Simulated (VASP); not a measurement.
# Sr (P6_3/mmc) in VASP: relaxation of cell and atoms with PBEsol

Aim: the relaxation of cell and atoms of Sr with PBEsol.

All numbers are computed with VASP 6.6.1; they aren't measurements. Logs are shortened: lines on timing, memory, paths and dates and some standing lists are left out, and cuts for length are marked.

### 1 The cell of the first run

Symmetry: P6_3/mmc, No. 194, hexagonal system. The conventional cell has a = 4.192 Å, b = 4.192 Å, c = 13.581 Å, α = 90.00°, β = 90.00°, γ = 120.00°. Sr (site symmetry -3m) has 12 Sr at 4.17 to 4.19 Å within 5.5 Å. Sr (site symmetry -6m2) has 12 Sr at 4.17 to 4.19 Å within 5.5 Å.

This isn't the form of Sr at room conditions, which is fcc.

### 2 Relaxation of cell and atoms, PBEsol

INCAR

```
SYSTEM = Sr
  ALGO = Fast
  EDIFF = 1E-6
  EDIFFG = -0.01
  ENCUT = 600
  GGA = PS
  IBRION = 2
  ISIF = 3
  ISMEAR = 0
  LASPH = .TRUE.
  LCHARG = .FALSE.
  LREAL = .FALSE.
  LWAVE = .FALSE.
  NELM = 80
  NSW = 80
  PREC = Accurate
  SIGMA = 0.1
```

KPOINTS

```
k-points
0
G
  12 12 4
  0 0 0
```

POSCAR

```
Sr
1.0
    4.1924786446      0.0000000000      0.0000000000
   -2.0962393223      3.6307930110      0.0000000000
    0.0000000000      0.0000000000     13.5809747399
Sr
4
Direct
    0.0000000000      0.0000000000      0.0000000000
    0.3333333333      0.6666666667      0.2500000000
    0.0000000000      0.0000000000      0.5000000000
    0.6666666667      0.3333333333      0.7500000000
```

Potentials or basis: VASP PAW PBE potentials, release 64 (Sr_sv).

Command:

```console
$ cat potpaw_PBE.64/Sr_sv/POTCAR > POTCAR
$ mpirun -np 1 vasp_std > vasp.out
```

OUTCAR:

```text
SYSTEM = Sr
   EDIFF = 1E-6
   EDIFFG = -0.01
   ENCUT = 600
   GGA = PS
   IBRION = 2
   ISIF = 3
   ISMEAR = 0
   LASPH = .TRUE.
   LREAL = .FALSE.
   NELM = 80
   NSW = 80
   PREC = Accurate

 ion  position               nearest neighbor table
   1  0.000  0.000  0.000-   2 4.17   4 4.17   2 4.17   4 4.17   4 4.17   2 4.17
   2  0.333  0.667  0.250-   1 4.17   3 4.17   1 4.17   3 4.17   1 4.17   3 4.17
   3  0.000  0.000  0.500-   2 4.17   4 4.17   2 4.17   4 4.17   4 4.17   2 4.17
   4  0.667  0.333  0.750-   1 4.17   3 4.17   1 4.17   3 4.17   1 4.17   3 4.17

  LATTYP: Found a hexagonal cell.
 ALAT       =     4.1924786446
 C/A-ratio  =     3.2393664682

  Lattice vectors:

 A1 = (   4.1924786446,   0.0000000000,   0.0000000000)
 A2 = (  -2.0962393223,   3.6307930110,   0.0000000000)
 A3 = (   0.0000000000,   0.0000000000,  13.5809747399)

Analysis of symmetry for initial positions (statically):
=====================================================================
 Subroutine PRICEL returns:
 Original cell was already a primitive cell.

 Routine SETGRP: Setting up the symmetry group for a
 hexagonal supercell.

 Subroutine GETGRP returns: Found 24 space group operations
 (whereof 12 operations were pure point group operations)
 out of a pool of 24 trial point group operations.

The static configuration has the point symmetry D_3d.
 The point group associated with its full space group is D_6h.

Analysis of symmetry for dynamics (positions and initial velocities):
=====================================================================
 Subroutine PRICEL returns:
 Original cell was already a primitive cell.

 Routine SETGRP: Setting up the symmetry group for a
 hexagonal supercell.

 Subroutine GETGRP returns: Found 24 space group operations
 (whereof 12 operations were pure point group operations)
 out of a pool of 24 trial point group operations.

The dynamic configuration has the point symmetry D_3d.
 The point group associated with its full space group is D_6h.

 Subroutine INISYM returns: Found 24 space group operations
 (whereof 12 operations are pure point group operations),
 and found     1 'primitive' translations

----------------------------------------------------------------------------------------

                                     Primitive cell

  volume of cell :     206.7299

  direct lattice vectors                    reciprocal lattice vectors
     4.192478645  0.000000000  0.000000000     0.238522384  0.137710962  0.000000000
[... 101 lines left out ...]
   NELECT =      40.0000    total number of electrons
   NUPDOWN=      -1.0000    fix difference up-down
   EMIN   =  10.00;   EMAX   =-10.00  energy-range for DOS
   EFERMI =   0.00;   METHOD = LEGACY
   ISMEAR =     0;   SIGMA  =   0.10  broadening in eV -4-tet -1-fermi 0-gaus
   EFERMI_NEDOS =   21; number of points for ismear=-14 and -15
   IALGO  =     68    algorithm
   IMIX   =      4    mixing-type and parameters
     AMIX     =   0.40;   BMIX     =  1.00
     AMIX_MAG =   1.60;   BMIX_MAG =  1.00
  volume/ion in A,a.u.               =      51.68       348.77
  Fermi-wavevector in a.u.,A,eV,Ry     =   0.946877  1.789339 12.198667  0.896577
  Thomas-Fermi vector in A             =   2.074917
   LORBIT       =      0    0 simple, 1 ext, 2 COOP (PROOUT), +10 PAW based schemes
   GGA     = PS    functional components
   LHFCALC =     F    Hartree Fock is set to
   AEXX    =    0.0000 exact exchange contribution
   IVDW    =     0    specifies the selected vdW correction
   LEPSILON=     F    determine dielectric tensor
   LRPA    =     F    only Hartree local field effects (RPA)
 conjugate gradient relaxation of ions
 non-spin polarized calculation
 RMM-DIIS sequential band-by-band and
 Gauss-broadening in eV      SIGMA  =   0.10
  energy-cutoff  :      600.00
  volume of cell :      206.73
 maximum number of plane-waves:      6990
 NGX is ok and might be reduce to    36
   NGX = 17   NGY = 17   NGZ = 55

--------------------------------------- Ionic step        1  -------------------------------------------

 number of electron      40.0000000 magnetization

 Free energy of the ion-electron system (eV)
  ---------------------------------------------------
  ext. energy  EPLUGINS =         0.00000000
  ---------------------------------------------------
  free energy    TOTEN  =        -7.35900797 eV

  energy without entropy =       -7.33620045  energy(sigma->0) =       -7.34760421

------------------------ aborting loop because EDIFF is reached ----------------------------------------

  FORCE on cell =-STRESS in cart. coord.  units (eV):
  Direction    XX          YY          ZZ          XY          YZ          ZX
  --------------------------------------------------------------------------------------
  -------------------------------------------------------------------------------------
  Total        0.0487611      0.0487611      0.3704076      0.0000000     -0.0000000      0.0000000
  in kB        0.3779035      0.3779035      2.8706960      0.0000000     -0.0000000      0.0000000
  external PRESSURE =       1.2088344 kB  Pullay stress =       0.0000000 kB
[... 253 lines left out ...]
--------------------------------------- Ionic step        8  -------------------------------------------

 number of electron      40.0000000 magnetization

 Free energy of the ion-electron system (eV)
  ---------------------------------------------------
  ext. energy  EPLUGINS =         0.00000000
  ---------------------------------------------------
  free energy    TOTEN  =        -7.36084856 eV

  energy without entropy =       -7.33755320  energy(sigma->0) =       -7.34920088

 E-fermi :   1.6960     XC(G=0):  -7.5908

 val. band max:        1.6955402548   @ k =   0.2500   0.0833   0.0000
 cond. band min:       1.6982461445   @ k =   0.2500   0.2500   0.2500
 fundamental gap:      0.0027058898
 Fermi energy:         1.6960319196

 k-point     1 :       0.0000    0.0000    0.0000
  band No.  band energies     occupation
      1     -34.7649      2.00000
      2     -34.7569      2.00000
      3     -34.7549      2.00000
      4     -34.7469      2.00000
      5     -16.8934      2.00000
      6     -16.7788      2.00000
[... 637 lines left out ...]
     23       2.3113      0.00000
     24       2.4635      0.00000

 [... further k-points ...]

------------------------ aborting loop because EDIFF is reached ----------------------------------------

  FORCE on cell =-STRESS in cart. coord.  units (eV):
  Direction    XX          YY          ZZ          XY          YZ          ZX
  --------------------------------------------------------------------------------------
  -------------------------------------------------------------------------------------
  Total       -0.0352910     -0.0352910      0.0031429     -0.0000000     -0.0000000      0.0000000
  in kB       -0.2704482     -0.2704482      0.0240849     -0.0000000     -0.0000000      0.0000000
  external PRESSURE =      -0.1722705 kB  Pullay stress =       0.0000000 kB
[... 19 lines left out ...]
  FREE ENERGIE OF THE ION-ELECTRON SYSTEM (eV)
  ---------------------------------------------------
  free  energy   TOTEN  =        -7.3608485602 eV

  energy  without entropy=       -7.3375531960  energy(sigma->0) =       -7.34920088

 reached required accuracy - stopping structural energy minimisation
```

OSZICAR:

```text
N       E                     dE             d eps       ncg     rms          rms(c)
DAV:   1     0.291819925729E+03    0.29182E+03   -0.20073E+04  2752   0.160E+03
DAV:   2     0.152943231834E+02   -0.27653E+03   -0.27498E+03  3568   0.336E+02
DAV:   3    -0.625653571104E+01   -0.21551E+02   -0.21411E+02  4400   0.713E+01
[... 89 lines left out ...]
RMM:   2    -0.736089707855E+01    0.13065E-03   -0.27854E-04  3030   0.107E-01    0.377E-02
RMM:   3    -0.736084765068E+01    0.49428E-04   -0.14493E-04  3169   0.733E-02    0.362E-02
RMM:   4    -0.736085345682E+01   -0.58061E-05   -0.19441E-05  2607   0.191E-02    0.173E-02
RMM:   5    -0.736084837090E+01    0.50859E-05   -0.20242E-05  3202   0.235E-02    0.765E-03
RMM:   6    -0.736084856023E+01   -0.18933E-06   -0.66550E-06  2309   0.122E-02
   8 F= -.73608486E+01 E0= -.73492009E+01  d E =-.478666E-04
```

Run time: 69 min. Hardware: 1 thread of Intel Xeon 8259CL, shared host; peak memory 0.58 GiB.

Results:

```
Free energy                           : -7.3608 eV
Relaxed volume                        : 52.27 Å³/atom
Relaxed cell                          : a = 4.196 Å, b = 4.196 Å, c = 13.714 Å, α = 90.00°, β = 90.00°, γ = 120.00°
Space group after relaxing (to 0.1 Å) : P6_3/mmc (No. 194)
Energy gained by relaxing             : 0.5 meV/atom
Ionic steps                           : 8
Pressure after relaxing               : 0.0 GPa
Band gap on the k mesh                : zero (bands 20 and 21 overlap by 0.18 eV)
```

The path:
| step | energy change (eV) | largest force (eV/Å) | pressure (GPa) | volume (Å³) |
| --- | --- | --- | --- | --- |
| 1 | 0.0000 | 0.0000 | 0.12 | 206.73 |
| 2 | -0.0013 | 0.0000 | 0.05 | 207.90 |
| 3 | -0.0018 | 0.0000 | -0.02 | 208.81 |
| 4 | -0.0018 | 0.0000 | -0.02 | 208.97 |
| 5 | -0.0018 | 0.0000 | -0.04 | 209.29 |
| 6 | -0.0018 | 0.0000 | -0.02 | 209.11 |
| 7 | -0.0018 | 0.0000 | 0.00 | 209.21 |
| 8 | -0.0018 | 0.0000 | -0.02 | 209.07 |

Final structure:
```yaml
crystal:
  lattice:
    - [4.19559, 0.00000, 0.00000]
    - [-2.09779, 3.63349, 0.00000]
    - [0.00000, 0.00000, 13.71432]
  atoms:
    - { symbol: Sr, position: [0.00000, 0.00000, 0.00000] }
    - { symbol: Sr, position: [0.33333, 0.66667, 0.25000] }
    - { symbol: Sr, position: [0.00000, 0.00000, 0.50000] }
    - { symbol: Sr, position: [0.66667, 0.33333, 0.75000] }
```

Caveat: the PAW data sets were made with another functional, which shifts forces and pressure a little.
